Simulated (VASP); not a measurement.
# CdTe2Pb3 (R3m) in VASP: single point with PBE

Aim: the single point of CdTe2Pb3 with PBE.

Everything below comes from runs of VASP 6.6.1. Logs are shortened: lines on timing, memory, paths and dates and some standing lists are left out, and cuts for length are marked.

## Step 1: The cell of the first run

It takes space group R3m (No. 160, trigonal). Conventional cell: a = 7.050 Å, b = 7.050 Å, c = 14.295 Å, α = 90.00°, β = 90.00°, γ = 120.00°. Cd (site symmetry 3m) has 6 Pb at 3.11 to 3.16 Å and 3 Te at 4.08 Å within 4.1 Å. Te (site symmetry 3m) has 4 Te at 3.56 to 4.25 Å and 9 Pb at 3.65 to 4.29 Å and 3 Cd at 4.34 Å within 4.7 Å. Within 4.5 Å of Te (site symmetry 3m) lie 9 Pb at 3.01 to 4.38 Å and 4 Te at 3.56 to 4.25 Å and 4 Cd at 4.08 to 4.48 Å. Within 4.0 Å of Pb (site symmetry m) lie 3 Te at 3.01 to 3.65 Å and 2 Cd at 3.11 to 3.16 Å and 4 Pb at 3.44 to 3.61 Å.

The cell was generated, and may not be a known phase.

## Step 2: Single point, PBE

INCAR

```
ALGO = Normal ; EDIFF = 1E-6
ENCUT = 500 ; GGA = PE
GGA_COMPAT = F ; ISIF = 2
ISMEAR = 0 ; LASPH = T
LCHARG = F ; LREAL = F
LWAVE = F ; NBANDS = 42
NELM = 120 ; PREC = Accurate
SIGMA = 0.2
```

KPOINTS

```
k-points
0
Gamma
  3 3 3
```

POSCAR

```
CdTe2Pb3
1.0
    3.5250555930      2.0351917955      4.7648691603
   -3.5250555930      2.0351917955      4.7648691603
    0.0000000000     -4.0703835910      4.7648691603
Cd Te Pb
1 2 3
Direct
    0.5020116923      0.5020116923      0.5020116923
    0.9396996863      0.9396996863      0.9396996863
    0.1884926557      0.1884926557      0.1884926557
    0.5108314575      0.9989066207      0.5108314575
    0.5108314575      0.5108314575      0.9989066207
    0.9989066207      0.5108314575      0.5108314575
```

Potentials or basis: VASP PAW PBE potentials, release 64 (Cd, Te, Pb_d).

The run is started by

```bash
$ cat potpaw_PBE.64/Cd/POTCAR potpaw_PBE.64/Te/POTCAR potpaw_PBE.64/Pb_d/POTCAR > POTCAR
$ mpirun -np 1 vasp_std > vasp.out
```

OUTCAR:

```text
EDIFF = 1E-6
   ENCUT = 500
   GGA = PE
   ISIF = 2
   ISMEAR = 0
   LASPH = T
   LREAL = F
   NELM = 120
   PREC = Accurate

 ion  position               nearest neighbor table
   1  0.502  0.502  0.502-   5 3.11   4 3.11   6 3.11   5 3.16   6 3.16   4 3.16
   2  0.940  0.940  0.940-   3 3.56   6 3.65   4 3.65   6 3.65   4 3.65   5 3.65   5 3.65
   3  0.188  0.188  0.188-   5 3.01   4 3.01   6 3.01   2 3.56
   4  0.511  0.999  0.511-   3 3.01   1 3.11   1 3.16   5 3.44   6 3.44   5 3.61   6 3.61   2 3.65
                             2 3.65
   5  0.511  0.511  0.999-   3 3.01   1 3.11   1 3.16   4 3.44   6 3.44   4 3.61   6 3.61   2 3.65
                             2 3.65
   6  0.999  0.511  0.511-   3 3.01   1 3.11   1 3.16   5 3.44   4 3.44   5 3.61   4 3.61   2 3.65
                             2 3.65

  LATTYP: Found a trigonal (rhomboedric) cell.
 ALAT       =     6.2667376435
 COS(alpha) =     0.3671818744

  Lattice vectors:

 A1 = (   3.5250555930,   2.0351917955,   4.7648691603)
 A2 = (  -3.5250555930,   2.0351917955,   4.7648691603)
 A3 = (   0.0000000000,  -4.0703835910,   4.7648691603)

Analysis of symmetry for initial positions (statically):
=====================================================================
 Subroutine PRICEL returns:
 Original cell was already a primitive cell.

 Routine SETGRP: Setting up the symmetry group for a
 trigonal (rhombohedral) supercell.

 Subroutine GETGRP returns: Found  6 space group operations
 (whereof  6 operations were pure point group operations)
 out of a pool of 12 trial point group operations.

The static configuration has the point symmetry C_3v.

Analysis of symmetry for dynamics (positions and initial velocities):
=====================================================================
 Subroutine PRICEL returns:
 Original cell was already a primitive cell.

 Routine SETGRP: Setting up the symmetry group for a
 trigonal (rhombohedral) supercell.

 Subroutine GETGRP returns: Found  6 space group operations
 (whereof  6 operations were pure point group operations)
 out of a pool of 12 trial point group operations.

The dynamic configuration has the point symmetry C_3v.

 Subroutine INISYM returns: Found  6 space group operations
 (whereof  6 operations are pure point group operations),
 and found     1 'primitive' translations

----------------------------------------------------------------------------------------

                                     Primitive cell

  volume of cell :     205.1037

  direct lattice vectors                    reciprocal lattice vectors
     3.525055593  2.035191795  4.764869160     0.141841735  0.081892364  0.069956450
    -3.525055593  2.035191795  4.764869160    -0.141841735  0.081892364  0.069956450
     0.000000000 -4.070383591  4.764869160     0.000000000 -0.163784727  0.069956450

  length of vectors
     6.266737644  6.266737644  6.266737644     0.178099247  0.178099247  0.178099247

  position of ions in fractional coordinates (direct lattice)
     0.502011692  0.502011692  0.502011692
     0.939699686  0.939699686  0.939699686
     0.188492656  0.188492656  0.188492656
     0.510831457  0.998906621  0.510831457
     0.510831457  0.510831457  0.998906621
     0.998906621  0.510831457  0.510831457

  ion indices of the primitive-cell ions
   primitive index   ion index
                 1           1
                 2           2
                 3           3
                 4           4
                 5           5
                 6           6

----------------------------------------------------------------------------------------

 KPOINTS: k-points

Automatic generation of k-mesh.
 Grid dimensions read from file:
 generate k-points for:    3    3    3

 Generating k-lattice:

  Cartesian coordinates                     Fractional coordinates (reciprocal lattice)
     0.047280578  0.027297455  0.023318817     0.333333333  0.000000000 -0.000000000
    -0.047280578  0.027297455  0.023318817     0.000000000  0.333333333 -0.000000000
     0.000000000 -0.054594909  0.023318817    -0.000000000 -0.000000000  0.333333333

  Length of vectors
     0.059366416  0.059366416  0.059366416

  Shift w.r.t. Gamma in fractional coordinates (k-lattice)
     0.000000000  0.000000000  0.000000000

 Subroutine IBZKPT returns following result:
 ===========================================

 Found      6 irreducible k-points:

 Following reciprocal coordinates:
            Coordinates               Weight
  0.000000  0.000000  0.000000      1.000000
  0.333333  0.000000 -0.000000      6.000000
  0.333333  0.333333 -0.000000      6.000000
 -0.333333  0.333333  0.000000      6.000000
  0.333333  0.333333  0.333333      2.000000
 -0.333333  0.333333  0.333333      6.000000
   k-points           NKPTS =      6   k-points in BZ     NKDIM =      6   number of bands    NBANDS=     42
   number of dos      NEDOS =    301   number of ions     NIONS =      6
   total plane-waves  NPLWV = 110592
   dimension x,y,z NGX =    48 NGY =   48 NGZ =   48
   dimension x,y,z NGXF=    96 NGYF=   96 NGZF=   96
   ions per type =               1   2   3
   NGX,Y,Z   is equivalent  to a cutoff of  12.73, 12.73, 12.73 a.u.
   NGXF,Y,Z  is equivalent  to a cutoff of  25.47, 25.47, 25.47 a.u.
 SYSTEM =  unknown system
   PREC   = accura    normal or accurate (medium, high low for compatibility)
   ISTART =      0    job   : 0-new  1-cont  2-samecut
   ICHARG =      2    charge: 1-file 2-atom 10-const
   ISPIN  =      1    spin polarized calculation?
   LNONCOLLINEAR =      F non collinear calculations
   LSORBIT =      F    spin-orbit coupling
   LASPH  =      T    aspherical Exc in radial PAW
   ENCUT  =  500.0 eV  36.75 Ry    6.06 a.u.  11.43 11.43 11.43*2*pi/ulx,y,z
   NELM   =    120;   NELMIN=  2; NELMDL= -5     # of ELM steps
   EDIFF  = 0.1E-05   stopping-criterion for ELM
   LREAL  =      F    real-space projection
   EDIFFG = 0.1E-04   stopping-criterion for IOM
   NSW    =      0    number of steps for IOM
   IBRION =     -1    ionic relax: 0-MD 1-quasi-New 2-CG
   NFREE  =      0    steps in history (QN), initial steepest desc. (CG)
   ISIF   =      2    stress and relaxation
   ISYM   =      2    0-nonsym 1-usesym 2-fastsym
   POTIM  = 0.5000    time-step for ionic-motion
   TEBEG  =    0.0;   TEEND  =   0.0 temperature during run
   PSTRESS=    0.0 pullay stress
   NELECT =      66.0000    total number of electrons
   NUPDOWN=      -1.0000    fix difference up-down
   EMIN   =  10.00;   EMAX   =-10.00  energy-range for DOS
   EFERMI =   0.00;   METHOD = LEGACY
   ISMEAR =     0;   SIGMA  =   0.20  broadening in eV -4-tet -1-fermi 0-gaus
   EFERMI_NEDOS =   21; number of points for ismear=-14 and -15
   IALGO  =     38    algorithm
   IMIX   =      4    mixing-type and parameters
     AMIX     =   0.40;   BMIX     =  1.00
     AMIX_MAG =   1.60;   BMIX_MAG =  1.00
  volume/ion in A,a.u.               =      34.18       230.68
  Fermi-wavevector in a.u.,A,eV,Ry     =   1.121842  2.119974 17.123328  1.258529
  Thomas-Fermi vector in A             =   2.258498
   LORBIT       =      0    0 simple, 1 ext, 2 COOP (PROOUT), +10 PAW based schemes
   GGA     = PE    functional components
   LHFCALC =     F    Hartree Fock is set to
   AEXX    =    0.0000 exact exchange contribution
   IVDW    =     0    specifies the selected vdW correction
   LEPSILON=     F    determine dielectric tensor
   LRPA    =     F    only Hartree local field effects (RPA)
 non-spin polarized calculation
 Gauss-broadening in eV      SIGMA  =   0.20
  energy-cutoff  :      500.00
  volume of cell :      205.10
 maximum number of plane-waves:      5221
 NGX is ok and might be reduce to    48

 number of electron      65.9999989 magnetization

 Free energy of the ion-electron system (eV)
  ---------------------------------------------------
  ext. energy  EPLUGINS =         0.00000000
  ---------------------------------------------------
  free energy    TOTEN  =       -17.53572439 eV

  energy without entropy =      -17.48465202  energy(sigma->0) =      -17.51018821

 E-fermi :   5.1909     XC(G=0):  -9.2148

 val. band max:        5.0005511371   @ k =   0.3333   0.0000  -0.0000
 cond. band min:       5.3052854687   @ k =  -0.3333   0.3333   0.0000
 fundamental gap:      0.3047343316
 Fermi energy:         5.1908977526

 k-point     1 :       0.0000    0.0000    0.0000
  band No.  band energies     occupation
      1     -12.3837      2.00000
      2     -12.3501      2.00000
      3     -12.3501      2.00000
      4     -12.3252      2.00000
      5     -12.2562      2.00000
      6     -12.2390      2.00000
[... 34 lines left out ...]
     41      10.2667      0.00000
     42      10.5176      0.00000

 k-point     2 :       0.3333    0.0000   -0.0000
  band No.  band energies     occupation
      1     -12.3546      2.00000
      2     -12.3190      2.00000
      3     -12.2975      2.00000
      4     -12.2888      2.00000
      5     -12.2409      2.00000
      6     -12.2344      2.00000
[... 34 lines left out ...]
     41       9.3978      0.00000
     42      10.3309      0.00000

 k-point     3 :       0.3333    0.3333   -0.0000
  band No.  band energies     occupation
      1     -12.3535      2.00000
      2     -12.3189      2.00000
      3     -12.2922      2.00000
      4     -12.2889      2.00000
      5     -12.2403      2.00000
      6     -12.2346      2.00000
[... 34 lines left out ...]
     41       9.2503      0.00000
     42       9.9654      0.00000

 k-point     4 :      -0.3333    0.3333    0.0000
  band No.  band energies     occupation
      1     -12.3161      2.00000
      2     -12.2841      2.00000
      3     -12.2823      2.00000
      4     -12.2616      2.00000
      5     -12.2548      2.00000
      6     -12.2371      2.00000
[... 34 lines left out ...]
     41       8.5595      0.00000
     42      10.2831      0.00000

 k-point     5 :       0.3333    0.3333    0.3333
  band No.  band energies     occupation
      1     -12.3827      2.00000
      2     -12.3492      2.00000
      3     -12.3492      2.00000
      4     -12.3166      2.00000
      5     -12.2525      2.00000
      6     -12.2358      2.00000
[... 34 lines left out ...]
     41       8.9002      0.00000
     42      10.3780      0.00000

 k-point     6 :      -0.3333    0.3333    0.3333
  band No.  band energies     occupation
      1     -12.3535      2.00000
      2     -12.3191      2.00000
      3     -12.2891      2.00000
      4     -12.2882      2.00000
      5     -12.2378      2.00000
      6     -12.2320      2.00000
[... 34 lines left out ...]
     41       9.1138      0.00000
     42       9.7596      0.00000

------------------------ aborting loop because EDIFF is reached ----------------------------------------

  FORCE on cell =-STRESS in cart. coord.  units (eV):
  Direction    XX          YY          ZZ          XY          YZ          ZX
  --------------------------------------------------------------------------------------
  -------------------------------------------------------------------------------------
  Total        0.4991802      0.4991802      0.4736514      0.0000000      0.0000000     -0.0000000
  in kB        3.8993697      3.8993697      3.6999499      0.0000000      0.0000000     -0.0000000
  external PRESSURE =       3.8328965 kB  Pullay stress =       0.0000000 kB

 VOLUME and BASIS-vectors are now :
 -----------------------------------------------------------------------------
  energy-cutoff  :      500.00
  volume of cell :      205.10
      direct lattice vectors                 reciprocal lattice vectors
     3.525055593  2.035191795  4.764869160     0.141841735  0.081892364  0.069956450
    -3.525055593  2.035191795  4.764869160    -0.141841735  0.081892364  0.069956450
     0.000000000 -4.070383591  4.764869160     0.000000000 -0.163784727  0.069956450

 POSITION                                       TOTAL-FORCE (eV/Angst)
 -----------------------------------------------------------------------------------
      0.00000      0.00000      7.17606         0.000000      0.000000      0.035956
      0.00000      0.00000     13.43264         0.000000      0.000000      0.067069
      0.00000      0.00000      2.69443         0.000000      0.000000      0.012474
     -1.72049      0.99333      9.62775        -0.055308      0.031932     -0.038500
      0.00000     -1.98665      9.62775         0.000000     -0.063864     -0.038500
      1.72049      0.99333      9.62775         0.055308      0.031932     -0.038500
 -----------------------------------------------------------------------------------
    total drift:                                0.000000      0.000000     -0.000248

  FREE ENERGIE OF THE ION-ELECTRON SYSTEM (eV)
  ---------------------------------------------------
  free  energy   TOTEN  =       -17.5357243885 eV

  energy  without entropy=      -17.4846520248  energy(sigma->0) =      -17.51018821
```

Wall time 39 s (1 thread of Intel Xeon 8481C, shared host); peak memory 0.34 GiB.

What came out:

- Free energy: -17.5357 eV
- Pressure: 0.4 GPa
- Largest force: 0.075 eV/Å
- Band gap on the k mesh: zero (bands 33 and 34 overlap by 0.85 eV)

Forces on the atoms (eV/Å):
```
Cd   0.000  0.000  0.036
Te   0.000  0.000  0.067
Te   0.000  0.000  0.012
Pb  -0.055  0.032 -0.038
Pb   0.000 -0.064 -0.038
Pb   0.055  0.032 -0.038
```

Levels at points of the mesh, in eV from the Fermi level:
```tsv
k point	band 30	band 31	band 32	band 33	band 34	band 35	band 36	band 37
(0.00, 0.00, 0.00)	-2.61	-2.61	-1.92	-1.28	0.27	0.27	0.53	0.53
```

Caveat: the k points lie up to 0.37 Å⁻¹ apart, too coarse for converged energies and pressures of a metal; spin-orbit coupling is left out, which moves the levels of the heavy elements.

The gap in the log of VASP goes by the Fermi energy; the results here count the filled bands.